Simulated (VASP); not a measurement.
# Ni (C2/c) in VASP: a series of runs

Runs on Ni. Level: PBEsol. Tasks: single point.

Program: VASP 6.6.1. These are calculated values, not measurements. Logs are shortened: lines on timing, memory, paths and dates and some standing lists are left out, and cuts for length are marked.

### 1 The cell of the first run

The typed cell holds 2 atoms: a = 4.329 Å, b = 4.329 Å, c = 2.480 Å, α = 97.87°, β = 97.87°, γ = 147.45°.

### 2 Single point, PBEsol (10.91 Å³/atom)

Contents of INCAR:

```
  ALGO = Normal
  EDIFF = 1E-7
  ENCUT = 520
  GGA = PS
  ISIF = 2
  ISMEAR = -1
  LASPH = T
  LCHARG = F
  LREAL = F
  LWAVE = F
  NBANDS = 17
  NELM = 80
  PREC = Accurate
  SIGMA = 0.1
```

Contents of KPOINTS:

```
k-points
0
Gamma
  17 17 16
```

Contents of POSCAR:

```
Ni
1.0
   -2.9380871097      2.9384753567      1.2133086046
    2.9384753567     -2.9380871097      1.2133086046
    1.5300751700      1.5300751700     -1.2125975296
Ni
2
Direct
    0.0000237669      0.9999762331      1.0000000000
    0.7499762331      0.2500237669      0.5000000000
```

Potentials or basis: VASP PAW PBE potentials, release 64 (Ni).

On the command line:

```console
cat potpaw_PBE.64/Ni/POTCAR > POTCAR
mpirun -np 1 vasp_std > vasp.out
```

OUTCAR:

```text
EDIFF = 1E-7
   ENCUT = 520
   GGA = PS
   ISIF = 2
   ISMEAR = -1
   LASPH = T
   LREAL = F
   NELM = 80
   PREC = Accurate

 ion  position               nearest neighbor table
   1  0.000  1.000  0.000-   2 2.42   2 2.42   2 2.42   2 2.42   2 2.97   2 2.97   2 2.97   2 2.97

   2  0.750  0.250  0.500-   1 2.42   1 2.42   1 2.42   1 2.42   1 2.97   1 2.97   1 2.97   1 2.97

  LATTYP: Found a base centered monoclinic cell.
 ALAT       =     2.4266172713
 B/A-ratio  =     3.4248146333
 C/A-ratio  =     1.0221859810
 COS(beta)  =    -0.4886636934

  Lattice vectors:

 A1 = (  -2.9380871097,   2.9384753567,   1.2133086046)
 A2 = (   2.9384753567,  -2.9380871097,   1.2133086046)
 A3 = (   1.5300751700,   1.5300751700,  -1.2125975296)

Analysis of symmetry for initial positions (statically):
=====================================================================
 Subroutine PRICEL returns:
 Original cell was already a primitive cell.

 Routine SETGRP: Setting up the symmetry group for a
 base centered monoclinic supercell.

 Subroutine GETGRP returns: Found  4 space group operations
 (whereof  2 operations were pure point group operations)
 out of a pool of  4 trial point group operations.

The static configuration has the point symmetry C_2 .
 The point group associated with its full space group is C_2h.

Analysis of symmetry for dynamics (positions and initial velocities):
=====================================================================
 Subroutine PRICEL returns:
 Original cell was already a primitive cell.

 Routine SETGRP: Setting up the symmetry group for a
 base centered monoclinic supercell.

 Subroutine GETGRP returns: Found  4 space group operations
 (whereof  2 operations were pure point group operations)
 out of a pool of  4 trial point group operations.

The dynamic configuration has the point symmetry C_2 .
 The point group associated with its full space group is C_2h.

 Subroutine INISYM returns: Found  4 space group operations
 (whereof  2 operations are pure point group operations),
 and found     1 'primitive' translations

----------------------------------------------------------------------------------------

                                     Primitive cell

  volume of cell :      21.8219

  direct lattice vectors                    reciprocal lattice vectors
    -2.938087110  2.938475357  1.213308605     0.078190451  0.248357960  0.412044065
     2.938475357 -2.938087110  1.213308605     0.248357960  0.078190451  0.412044065
     1.530075170  1.530075170 -1.212597530     0.326739901  0.326739901 -0.000104554

  length of vectors
     4.328869489  4.328869489  2.480454156     0.487417413  0.487417413  0.462080011

  position of ions in fractional coordinates (direct lattice)
     0.000023767  0.999976233  1.000000000
     0.749976233  0.250023767  0.500000000

  ion indices of the primitive-cell ions
   primitive index   ion index
                 1           1
                 2           2

----------------------------------------------------------------------------------------

 KPOINTS: k-points

Automatic generation of k-mesh.
 Grid dimensions read from file:
 generate k-points for:   17   17   16

 Generating k-lattice:

  Cartesian coordinates                     Fractional coordinates (reciprocal lattice)
     0.004599438  0.014609292  0.024237886     0.058823529 -0.000000000  0.000000000
     0.014609292  0.004599438  0.024237886    -0.000000000  0.058823529  0.000000000
     0.020421244  0.020421244 -0.000006535    -0.000000000 -0.000000000  0.062500000

  Length of vectors
     0.028671613  0.028671613  0.028880001

  Shift w.r.t. Gamma in fractional coordinates (k-lattice)
     0.000000000  0.000000000  0.000000000

 Subroutine IBZKPT returns following result:
 ===========================================

 Found   1233 irreducible k-points:

 Following reciprocal coordinates:
            Coordinates               Weight
  0.000000  0.000000  0.000000      1.000000
  0.058824  0.000000 -0.000000      4.000000
  0.117647  0.000000 -0.000000      4.000000
  0.176471  0.000000 -0.000000      4.000000
  0.235294  0.000000 -0.000000      4.000000
  0.294118  0.000000 -0.000000      4.000000
[... 16 lines left out ...]
 -0.176471  0.058824  0.000000      4.000000
 -0.117647  0.058824  0.000000      4.000000
 [... further k-points ...]
   k-points           NKPTS =   1233   k-points in BZ     NKDIM =   1233   number of bands    NBANDS=     17
   number of dos      NEDOS =    301   number of ions     NIONS =      2
   total plane-waves  NPLWV =  18432
   dimension x,y,z NGX =    32 NGY =   32 NGZ =   18
   dimension x,y,z NGXF=    64 NGYF=   64 NGZF=   36
   ions per type =               2
   NGX,Y,Z   is equivalent  to a cutoff of  12.29, 12.29, 12.06 a.u.
   NGXF,Y,Z  is equivalent  to a cutoff of  24.58, 24.58, 24.13 a.u.
 SYSTEM =  unknown system
   PREC   = accura    normal or accurate (medium, high low for compatibility)
   ISTART =      0    job   : 0-new  1-cont  2-samecut
   ICHARG =      2    charge: 1-file 2-atom 10-const
   ISPIN  =      1    spin polarized calculation?
   LNONCOLLINEAR =      F non collinear calculations
   LSORBIT =      F    spin-orbit coupling
   LASPH  =      T    aspherical Exc in radial PAW
   ENCUT  =  520.0 eV  38.22 Ry    6.18 a.u.   8.05  8.05  4.61*2*pi/ulx,y,z
   NELM   =     80;   NELMIN=  2; NELMDL= -5     # of ELM steps
   EDIFF  = 0.1E-06   stopping-criterion for ELM
   LREAL  =      F    real-space projection
   EDIFFG = 0.1E-05   stopping-criterion for IOM
   NSW    =      0    number of steps for IOM
   IBRION =     -1    ionic relax: 0-MD 1-quasi-New 2-CG
   NFREE  =      0    steps in history (QN), initial steepest desc. (CG)
   ISIF   =      2    stress and relaxation
   ISYM   =      2    0-nonsym 1-usesym 2-fastsym
   POTIM  = 0.5000    time-step for ionic-motion
   TEBEG  =    0.0;   TEEND  =   0.0 temperature during run
   PSTRESS=    0.0 pullay stress
   NELECT =      20.0000    total number of electrons
   NUPDOWN=      -1.0000    fix difference up-down
   EMIN   =  10.00;   EMAX   =-10.00  energy-range for DOS
   EFERMI =   0.00;   METHOD = LEGACY
   ISMEAR =    -1;   SIGMA  =   0.10  broadening in eV -4-tet -1-fermi 0-gaus
   EFERMI_NEDOS =   21; number of points for ismear=-14 and -15
   IALGO  =     38    algorithm
   IMIX   =      4    mixing-type and parameters
     AMIX     =   0.40;   BMIX     =  1.00
     AMIX_MAG =   1.60;   BMIX_MAG =  1.00
  volume/ion in A,a.u.               =      10.91        73.63
  Fermi-wavevector in a.u.,A,eV,Ry     =   1.590208  3.005058 34.405901  2.528762
  Thomas-Fermi vector in A             =   2.688939
   LORBIT       =      0    0 simple, 1 ext, 2 COOP (PROOUT), +10 PAW based schemes
   GGA     = PS    functional components
   LHFCALC =     F    Hartree Fock is set to
   AEXX    =    0.0000 exact exchange contribution
   IVDW    =     0    specifies the selected vdW correction
   LEPSILON=     F    determine dielectric tensor
   LRPA    =     F    only Hartree local field effects (RPA)
 non-spin polarized calculation
  energy-cutoff  :      520.00
  volume of cell :       21.82
 maximum number of plane-waves:       603
   NGX = 15   NGY = 15   NGZ =  9

 number of electron      20.0000018 magnetization

 Free energy of the ion-electron system (eV)
  ---------------------------------------------------
  ext. energy  EPLUGINS =         0.00000000
  ---------------------------------------------------
  free energy    TOTEN  =       -12.08233432 eV

  energy without entropy =      -11.91112429  energy(sigma->0) =      -11.99672930

 E-fermi :   8.9968     XC(G=0): -13.4090

 val. band max:        8.9967571303   @ k =  -0.1176  -0.4706   0.2500
 cond. band min:       8.9971632715   @ k =   0.4706   0.3529   0.5000
 fundamental gap:      0.0004061412
 Fermi energy:         8.9967705034

 k-point     1 :       0.0000    0.0000    0.0000
  band No.  band energies     occupation
      1       0.1129      2.00000
      2       4.5362      2.00000
      3       6.6982      2.00000
      4       7.0207      2.00000
      5       7.4288      2.00000
      6       7.4462      2.00000
[... 9 lines left out ...]
     16      34.2554      0.00000
     17      35.5699      0.00000

 k-point     2 :       0.0588    0.0000   -0.0000
  band No.  band energies     occupation
      1       0.2457      2.00000
      2       4.6144      2.00000
      3       6.7249      2.00000
      4       7.0516      2.00000
      5       7.3940      2.00000
      6       7.4206      2.00000
[... 9 lines left out ...]
     16      33.2030      0.00000
     17      34.2210      0.00000

 k-point     3 :       0.1176    0.0000   -0.0000
  band No.  band energies     occupation
      1       0.6383      2.00000
      2       4.8326      2.00000
      3       6.7553      2.00000
      4       7.0753      2.00000
      5       7.1167      2.00000
      6       7.2849      2.00000
[... 9 lines left out ...]
     16      31.2746      0.00000
     17      33.3934      0.00000

 k-point     4 :       0.1765    0.0000   -0.0000
  band No.  band energies     occupation
      1       1.2707      2.00000
      2       5.1324      2.00000
      3       6.4409      2.00000
      4       6.8650      2.00000
      5       7.0636      2.00000
      6       7.1816      2.00000
[... 9 lines left out ...]
     16      29.5935      0.00000
     17      32.2236      0.00000
[... 343 lines left out ...]
      1       1.3916      2.00000
      2       5.0454      2.00000
      3       6.4055      2.00000
      4       6.7688      2.00000
      5       7.0405      2.00000
      6       7.2264      2.00000
[... 9 lines left out ...]
     16      29.6952      0.00000
     17      31.9164      0.00000

 k-point    23 :      -0.1765    0.0588    0.0000
  band No.  band energies     occupation
      1       0.7328      2.00000
      2       4.7638      2.00000
      3       6.7103      2.00000
      4       7.0086      2.00000
      5       7.0965      2.00000
      6       7.2699      2.00000
[... 9 lines left out ...]
     16      31.5117      0.00000
     17      32.6010      0.00000

 k-point    24 :      -0.1176    0.0588    0.0000
  band No.  band energies     occupation
      1       0.3101      2.00000
      2       4.5668      2.00000
      3       6.7007      2.00000
      4       7.0498      2.00000
      5       7.3889      2.00000
      6       7.4411      2.00000
[... 9 lines left out ...]
     16      32.8392      0.00000
     17      33.8884      0.00000

 [... further k-points ...]

------------------------ aborting loop because EDIFF is reached ----------------------------------------

  FORCE on cell =-STRESS in cart. coord.  units (eV):
  Direction    XX          YY          ZZ          XY          YZ          ZX
  --------------------------------------------------------------------------------------
  -------------------------------------------------------------------------------------
  Total       -1.0878964     -1.0878964     -1.0371273      0.0010581     -0.0033486     -0.0033486
  in kB      -79.8740386    -79.8740386    -76.1465454      0.0776872     -0.2458571     -0.2458560
  external PRESSURE =     -78.6315409 kB  Pullay stress =       0.0000000 kB

 VOLUME and BASIS-vectors are now :
 -----------------------------------------------------------------------------
  energy-cutoff  :      520.00
  volume of cell :       21.82
      direct lattice vectors                 reciprocal lattice vectors
    -2.938087110  2.938475357  1.213308605     0.078190451  0.248357960  0.412044065
     2.938475357 -2.938087110  1.213308605     0.248357960  0.078190451  0.412044065
     1.530075170  1.530075170 -1.212597530     0.326739901  0.326739901 -0.000104554

 POSITION                                       TOTAL-FORCE (eV/Angst)
 -----------------------------------------------------------------------------------
      2.93834     -2.93795      1.21331         0.001292     -0.001292      0.000000
     -0.70377      2.23423      0.60701        -0.001292      0.001292     -0.000000
 -----------------------------------------------------------------------------------
    total drift:                                0.000000     -0.000000      0.000000

  FREE ENERGIE OF THE ION-ELECTRON SYSTEM (eV)
  ---------------------------------------------------
  free  energy   TOTEN  =       -12.0823343157 eV

  energy  without entropy=      -11.9111242911  energy(sigma->0) =      -11.99672930
```

It took 2.7 min on 1 thread of Intel Xeon 6975P-C (Granite Rapids), shared host; peak memory 0.47 GiB.

Results:

```
Free energy            : -12.0823 eV
Pressure               : -7.9 GPa
Band gap on the k mesh : zero (bands 10 and 11 overlap by 0.72 eV)
```

Stress tensor (GPa, compression positive):
```
-7.99  0.01 -0.02
 0.01 -7.99 -0.02
-0.02 -0.02 -7.61
```

Caveat: the cell stands under tension; the PAW data sets were made with another functional, which shifts forces and pressure a little; the run has no spin polarisation. Spin polarisation is off, so any magnetic state and its effect on volume and gap are missing.

### 3 Single point, PBEsol (11.33 Å³/atom)

This run uses another cell than the first one, of 11.33 Å³/atom.

Contents of INCAR:

```
SYSTEM = Ni
ALGO = Normal ; EDIFF = 1E-7
ENCUT = 520 ; GGA = PS
ISIF = 2 ; ISMEAR = -1
LASPH = .TRUE. ; LCHARG = .FALSE.
LREAL = .FALSE. ; LWAVE = .FALSE.
NBANDS = 17 ; NELM = 60
PREC = Accurate ; SIGMA = 0.1
```

Contents of KPOINTS:

```
k-points
0
G
  17 17 16
  0 0 0
```

Contents of POSCAR:

```
Ni
1.0
   -2.9752820344      2.9756751964      1.2286685719
    2.9756751964     -2.9752820344      1.2286685719
    1.5494452665      1.5494452665     -1.2279484950
Ni
2
Direct
    0.0000237669      0.9999762331      1.0000000000
    0.7499762331      0.2500237669      0.5000000000
```

Potentials or basis: VASP PAW PBE potentials, release 64 (Ni).

On the command line:

```console
cat potpaw_PBE.64/Ni/POTCAR > POTCAR
mpirun -np 1 vasp_std > vasp.out
```

Wall time 4.9 min (1 thread of Intel Xeon 6975P-C (Granite Rapids), shared host); peak memory 0.49 GiB.

It converged, with:

```yaml
Free_energy: -12.0241 eV
Pressure: -14.1 GPa
Band_gap_on_the_k_mesh: zero (bands 10 and 11 overlap by 0.68 eV)
```

Stress tensor (GPa, compression positive):
```
-14.31  -0.09  -0.02
 -0.09 -14.31  -0.02
 -0.02  -0.02 -13.72
```

Levels at points of the mesh, in eV from the Fermi level:
```
           k point  band 8  band 9  band 10  band 11  band 12  band 13
(0.00, 0.00, 0.00)   -1.25   -0.52    -0.49    -0.41    -0.02     5.33
(0.00, 0.00, 0.50)   -0.51    0.05     0.05     2.26     2.26    10.52
```

Caveat: the cell stands under tension; the PAW data sets were made with another functional, which shifts forces and pressure a little; the run has no spin polarisation.
